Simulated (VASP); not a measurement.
# SiS4 (Pm-3m) in VASP: a series of runs

Runs on SiS4. Level: PBE. Tasks: single point.

All numbers are computed with VASP 6.6.1; they aren't measurements. Logs are shortened: lines on timing, memory, paths and dates and some standing lists are left out, and cuts for length are marked.

### 1 The cell of the first run

It takes space group Pm-3m (No. 221, cubic). Conventional cell: a = 4.499 Å, b = 4.499 Å, c = 4.499 Å, α = 90.00°, β = 90.00°, γ = 90.00°. Within 3.0 Å of Si (site symmetry m-3m) lie 6 S at 2.25 Å. Within 3.0 Å of S (site symmetry 4/mmm) lie 2 Si at 2.25 Å. Within 4.2 Å of S (site symmetry m-3m) lie 12 S at 3.18 Å and 8 Si at 3.90 Å.

The cell was generated, and may not be a known phase.

### 2 Single point, PBE

Input file INCAR:

```
PREC = Accurate ; ENCUT = 500
EDIFF = 1E-6 ; ISMEAR = 0
SIGMA = 0.1 ; LREAL = F
LASPH = T ; NELM = 120
ALGO = Normal ; ISIF = 2
LWAVE = F ; LCHARG = F
GGA = PE ; NBANDS = 22
GGA_COMPAT = F
```

Input file KPOINTS:

```
regular mesh
0
Gamma
  4 4 4
```

Input file POSCAR:

```
SiS4
1.0
    4.4994013260      0.0000000000      0.0000000000
    0.0000000000      4.4994013260      0.0000000000
    0.0000000000      0.0000000000      4.4994013260
Si S
1 4
Direct
    0.5000000000      0.5000000000      0.5000000000
    0.0000000000      0.5000000000      0.5000000000
    0.5000000000      0.0000000000      0.5000000000
    0.5000000000      0.5000000000      0.0000000000
    0.0000000000      0.0000000000      0.0000000000
```

Potentials or basis: VASP PAW PBE potentials, release 64 (Si, S).

On the command line:

```console
$ cat potpaw_PBE.64/Si/POTCAR potpaw_PBE.64/S/POTCAR > POTCAR
$ mpirun -np 1 vasp_std > vasp.out
```

OUTCAR:

```text
PREC = Accurate
   ENCUT = 500
   EDIFF = 1E-6
   ISMEAR = 0
   LREAL = F
   LASPH = T
   NELM = 120
   ISIF = 2
   GGA = PE

 ion  position               nearest neighbor table
   1  0.500  0.500  0.500-   2 2.25   3 2.25   4 2.25   4 2.25   3 2.25   2 2.25
   2  0.000  0.500  0.500-   1 2.25   1 2.25
   3  0.500  0.000  0.500-   1 2.25   1 2.25
   4  0.500  0.500  0.000-   1 2.25   1 2.25
   5  0.000  0.000  0.000-

  LATTYP: Found a simple cubic cell.
 ALAT       =     4.4994013260

  Lattice vectors:

 A1 = (   4.4994013260,   0.0000000000,   0.0000000000)
 A2 = (   0.0000000000,   4.4994013260,   0.0000000000)
 A3 = (   0.0000000000,   0.0000000000,   4.4994013260)

Analysis of symmetry for initial positions (statically):
=====================================================================
 Subroutine PRICEL returns:
 Original cell was already a primitive cell.

 Routine SETGRP: Setting up the symmetry group for a
 simple cubic supercell.

 Subroutine GETGRP returns: Found 48 space group operations
 (whereof 48 operations were pure point group operations)
 out of a pool of 48 trial point group operations.

The static configuration has the point symmetry O_h .

Analysis of symmetry for dynamics (positions and initial velocities):
=====================================================================
 Subroutine PRICEL returns:
 Original cell was already a primitive cell.

 Routine SETGRP: Setting up the symmetry group for a
 simple cubic supercell.

 Subroutine GETGRP returns: Found 48 space group operations
 (whereof 48 operations were pure point group operations)
 out of a pool of 48 trial point group operations.

The dynamic configuration has the point symmetry O_h .

 Subroutine INISYM returns: Found 48 space group operations
 (whereof 48 operations are pure point group operations),
 and found     1 'primitive' translations

----------------------------------------------------------------------------------------

                                     Primitive cell

  volume of cell :      91.0886

  direct lattice vectors                    reciprocal lattice vectors
     4.499401326  0.000000000  0.000000000     0.222251790  0.000000000  0.000000000
     0.000000000  4.499401326  0.000000000     0.000000000  0.222251790  0.000000000
     0.000000000  0.000000000  4.499401326     0.000000000  0.000000000  0.222251790

  length of vectors
     4.499401326  4.499401326  4.499401326     0.222251790  0.222251790  0.222251790

  position of ions in fractional coordinates (direct lattice)
     0.500000000  0.500000000  0.500000000
     0.000000000  0.500000000  0.500000000
     0.500000000  0.000000000  0.500000000
     0.500000000  0.500000000  0.000000000
     0.000000000  0.000000000  0.000000000

  ion indices of the primitive-cell ions
   primitive index   ion index
                 1           1
                 2           2
                 3           3
                 4           4
                 5           5

----------------------------------------------------------------------------------------

 KPOINTS: regular mesh

Automatic generation of k-mesh.
 Grid dimensions read from file:
 generate k-points for:    4    4    4

 Generating k-lattice:

  Cartesian coordinates                     Fractional coordinates (reciprocal lattice)
     0.055562948  0.000000000  0.000000000     0.250000000  0.000000000  0.000000000
     0.000000000  0.055562948  0.000000000     0.000000000  0.250000000  0.000000000
     0.000000000  0.000000000  0.055562948     0.000000000  0.000000000  0.250000000

  Length of vectors
     0.055562948  0.055562948  0.055562948

  Shift w.r.t. Gamma in fractional coordinates (k-lattice)
     0.000000000  0.000000000  0.000000000

 Subroutine IBZKPT returns following result:
 ===========================================

 Found     10 irreducible k-points:

 Following reciprocal coordinates:
            Coordinates               Weight
  0.000000  0.000000  0.000000      1.000000
  0.250000  0.000000  0.000000      6.000000
  0.500000  0.000000  0.000000      3.000000
  0.250000  0.250000  0.000000     12.000000
  0.500000  0.250000  0.000000     12.000000
  0.500000  0.500000  0.000000      3.000000
  0.250000  0.250000  0.250000      8.000000
  0.500000  0.250000  0.250000     12.000000
  0.500000  0.500000  0.250000      6.000000
  0.500000  0.500000  0.500000      1.000000
   k-points           NKPTS =     10   k-points in BZ     NKDIM =     10   number of bands    NBANDS=     22
   number of dos      NEDOS =    301   number of ions     NIONS =      5
   total plane-waves  NPLWV =  46656
   dimension x,y,z NGX =    36 NGY =   36 NGZ =   36
   dimension x,y,z NGXF=    72 NGYF=   72 NGZF=   72
   ions per type =               1   4
   NGX,Y,Z   is equivalent  to a cutoff of  13.30, 13.30, 13.30 a.u.
   NGXF,Y,Z  is equivalent  to a cutoff of  26.60, 26.60, 26.60 a.u.
 SYSTEM =  unknown system
   PREC   = accura    normal or accurate (medium, high low for compatibility)
   ISTART =      0    job   : 0-new  1-cont  2-samecut
   ICHARG =      2    charge: 1-file 2-atom 10-const
   ISPIN  =      1    spin polarized calculation?
   LNONCOLLINEAR =      F non collinear calculations
   LSORBIT =      F    spin-orbit coupling
   LASPH  =      T    aspherical Exc in radial PAW
   ENCUT  =  500.0 eV  36.75 Ry    6.06 a.u.   8.20  8.20  8.20*2*pi/ulx,y,z
   NELM   =    120;   NELMIN=  2; NELMDL= -5     # of ELM steps
   EDIFF  = 0.1E-05   stopping-criterion for ELM
   LREAL  =      F    real-space projection
   EDIFFG = 0.1E-04   stopping-criterion for IOM
   NSW    =      0    number of steps for IOM
   IBRION =     -1    ionic relax: 0-MD 1-quasi-New 2-CG
   NFREE  =      0    steps in history (QN), initial steepest desc. (CG)
   ISIF   =      2    stress and relaxation
   ISYM   =      2    0-nonsym 1-usesym 2-fastsym
   POTIM  = 0.5000    time-step for ionic-motion
   TEBEG  =    0.0;   TEEND  =   0.0 temperature during run
   PSTRESS=    0.0 pullay stress
   NELECT =      28.0000    total number of electrons
   NUPDOWN=      -1.0000    fix difference up-down
   EMIN   =  10.00;   EMAX   =-10.00  energy-range for DOS
   EFERMI =   0.00;   METHOD = LEGACY
   ISMEAR =     0;   SIGMA  =   0.10  broadening in eV -4-tet -1-fermi 0-gaus
   EFERMI_NEDOS =   21; number of points for ismear=-14 and -15
   IALGO  =     38    algorithm
   IMIX   =      4    mixing-type and parameters
     AMIX     =   0.40;   BMIX     =  1.00
     AMIX_MAG =   1.60;   BMIX_MAG =  1.00
  volume/ion in A,a.u.               =      18.22       122.94
  Fermi-wavevector in a.u.,A,eV,Ry     =   1.104857  2.087877 16.608757  1.220709
  Thomas-Fermi vector in A             =   2.241336
   LORBIT       =      0    0 simple, 1 ext, 2 COOP (PROOUT), +10 PAW based schemes
   GGA     = PE    functional components
   LHFCALC =     F    Hartree Fock is set to
   AEXX    =    0.0000 exact exchange contribution
   IVDW    =     0    specifies the selected vdW correction
   LEPSILON=     F    determine dielectric tensor
   LRPA    =     F    only Hartree local field effects (RPA)
 non-spin polarized calculation
 Gauss-broadening in eV      SIGMA  =   0.10
  energy-cutoff  :      500.00
  volume of cell :       91.09
 maximum number of plane-waves:      2360
 NGX is ok and might be reduce to    36
   NGX = 17   NGY = 17   NGZ = 17

 number of electron      28.0000003 magnetization

 Free energy of the ion-electron system (eV)
  ---------------------------------------------------
  ext. energy  EPLUGINS =         0.00000000
  ---------------------------------------------------
  free energy    TOTEN  =       -18.24793587 eV

  energy without entropy =      -18.21971566  energy(sigma->0) =      -18.23382576

 E-fermi :   5.3427     XC(G=0): -10.1925

 val. band max:        5.3372556542   @ k =   0.5000   0.2500   0.2500
 cond. band min:       5.4534712666   @ k =   0.5000   0.0000   0.0000
 fundamental gap:      0.1162156124
 Fermi energy:         5.3426859878

 k-point     1 :       0.0000    0.0000    0.0000
  band No.  band energies     occupation
      1     -10.2074      2.00000
      2      -6.2914      2.00000
      3      -6.2914      2.00000
      4      -6.0016      2.00000
      5      -1.3865      2.00000
      6      -1.3865      2.00000
[... 14 lines left out ...]
     21      11.4046      0.00000
     22      11.4046      0.00000

 k-point     2 :       0.2500    0.0000    0.0000
  band No.  band energies     occupation
      1      -9.8950      2.00000
      2      -7.0900      2.00000
      3      -6.2654      2.00000
      4      -5.9672      2.00000
      5      -1.1903      2.00000
      6      -1.1903      2.00000
[... 14 lines left out ...]
     21      12.0102      0.00000
     22      12.6493      0.00000

 k-point     3 :       0.5000    0.0000    0.0000
  band No.  band energies     occupation
      1      -9.3584      2.00000
      2      -8.0370      2.00000
      3      -6.2389      2.00000
      4      -5.8790      2.00000
      5      -0.9454      2.00000
      6      -0.9454      2.00000
[... 14 lines left out ...]
     21      14.3911      0.00000
     22      14.4622      0.00000

 k-point     4 :       0.2500    0.2500    0.0000
  band No.  band energies     occupation
      1      -9.5821      2.00000
      2      -7.0702      2.00000
      3      -6.8197      2.00000
      4      -6.0572      2.00000
      5      -2.0544      2.00000
      6      -1.0048      2.00000
[... 14 lines left out ...]
     21      11.9896      0.00000
     22      12.9716      0.00000

 k-point     5 :       0.5000    0.2500    0.0000
  band No.  band energies     occupation
      1      -9.0329      2.00000
      2      -7.8596      2.00000
      3      -6.7666      2.00000
      4      -6.1070      2.00000
      5      -2.4080      2.00000
      6      -0.7771      2.00000
[... 14 lines left out ...]
     21      13.7708      0.00000
     22      14.6963      0.00000

 k-point     6 :       0.5000    0.5000    0.0000
  band No.  band energies     occupation
      1      -8.4033      2.00000
      2      -7.6172      2.00000
      3      -7.6172      2.00000
      4      -6.4035      2.00000
      5      -2.7612      2.00000
      6      -0.5762      2.00000
[... 14 lines left out ...]
     21      14.5935      0.00000
     22      14.8919      0.00000

 k-point     7 :       0.2500    0.2500    0.2500
  band No.  band energies     occupation
      1      -9.2701      2.00000
      2      -7.0218      2.00000
      3      -7.0218      2.00000
      4      -6.2734      2.00000
      5      -3.2179      2.00000
      6       0.6014      2.00000
[... 14 lines left out ...]
     21      12.2365      0.00000
     22      12.6212      0.00000

 k-point     8 :       0.5000    0.2500    0.2500
  band No.  band energies     occupation
      1      -8.7102      2.00000
      2      -7.7248      2.00000
      3      -6.9717      2.00000
      4      -6.2011      2.00000
      5      -3.7850      2.00000
      6       0.8855      2.00000
[... 14 lines left out ...]
     21      13.9149      0.00000
     22      13.9610      0.00000

 k-point     9 :       0.5000    0.5000    0.2500
  band No.  band energies     occupation
      1      -8.0640      2.00000
      2      -7.5593      2.00000
      3      -7.5593      2.00000
      4      -6.3308      2.00000
      5      -4.4390      2.00000
      6       0.7888      2.00000
[... 14 lines left out ...]
     21      14.3636      0.00000
     22      14.4953      0.00000

 k-point    10 :       0.5000    0.5000    0.5000
  band No.  band energies     occupation
      1      -7.4989      2.00000
      2      -7.4989      2.00000
      3      -7.4989      2.00000
      4      -6.2538      2.00000
      5      -5.7008      2.00000
      6       0.2068      2.00000
[... 14 lines left out ...]
     21      13.3637      0.00000
     22      13.8138      0.00000

------------------------ aborting loop because EDIFF is reached ----------------------------------------

  FORCE on cell =-STRESS in cart. coord.  units (eV):
  Direction    XX          YY          ZZ          XY          YZ          ZX
  --------------------------------------------------------------------------------------
  -------------------------------------------------------------------------------------
  Total       -0.1144878     -0.1144878     -0.1144878      0.0000000      0.0000000     -0.0000000
  in kB       -2.0137509     -2.0137509     -2.0137509      0.0000000      0.0000000     -0.0000000
  external PRESSURE =      -2.0137509 kB  Pullay stress =       0.0000000 kB

 VOLUME and BASIS-vectors are now :
 -----------------------------------------------------------------------------
  energy-cutoff  :      500.00
  volume of cell :       91.09
      direct lattice vectors                 reciprocal lattice vectors
     4.499401326  0.000000000  0.000000000     0.222251790  0.000000000  0.000000000
     0.000000000  4.499401326  0.000000000     0.000000000  0.222251790  0.000000000
     0.000000000  0.000000000  4.499401326     0.000000000  0.000000000  0.222251790

 POSITION                                       TOTAL-FORCE (eV/Angst)
 -----------------------------------------------------------------------------------
      2.24970      2.24970      2.24970         0.000000      0.000000      0.000000
      0.00000      2.24970      2.24970         0.000000      0.000000      0.000000
      2.24970      0.00000      2.24970         0.000000      0.000000      0.000000
      2.24970      2.24970      0.00000         0.000000      0.000000      0.000000
      0.00000      0.00000      0.00000         0.000000      0.000000      0.000000
 -----------------------------------------------------------------------------------
    total drift:                                0.000000      0.000000      0.000000

  FREE ENERGIE OF THE ION-ELECTRON SYSTEM (eV)
  ---------------------------------------------------
  free  energy   TOTEN  =       -18.2479358658 eV

  energy  without entropy=      -18.2197156611  energy(sigma->0) =      -18.23382576
```

Wall time 20 s (1 thread of Intel Xeon 8259CL, shared host); peak memory 0.2 GiB.

What came out:

* Free energy: -18.2479 eV
* Pressure: -0.2 GPa
* Band gap on the k mesh: zero (bands 14 and 15 overlap by 0.92 eV)

Levels at points of the mesh, in eV from the Fermi level:
| k point | band 11 | band 12 | band 13 | band 14 | band 15 | band 16 | band 17 | band 18 |
| --- | --- | --- | --- | --- | --- | --- | --- | --- |
| (0.00, 0.00, 0.00) | -2.15 | -0.90 | -0.90 | -0.90 | 1.23 | 1.23 | 1.23 | 4.62 |
| (0.50, 0.00, 0.00) | -1.61 | -1.54 | -0.77 | -0.77 | 0.11 | 0.11 | 2.22 | 3.92 |
| (0.50, 0.50, 0.00) | -2.18 | -1.96 | -1.51 | 0.30 | 0.30 | 0.73 | 3.71 | 3.71 |
| (0.50, 0.50, 0.50) | 0.66 | 0.66 | 0.66 | 0.79 | 0.79 | 0.79 | 2.72 | 2.72 |

(Continued in part 2 of 2.)

The gap in the log of VASP goes by the Fermi energy; the results here count the filled bands.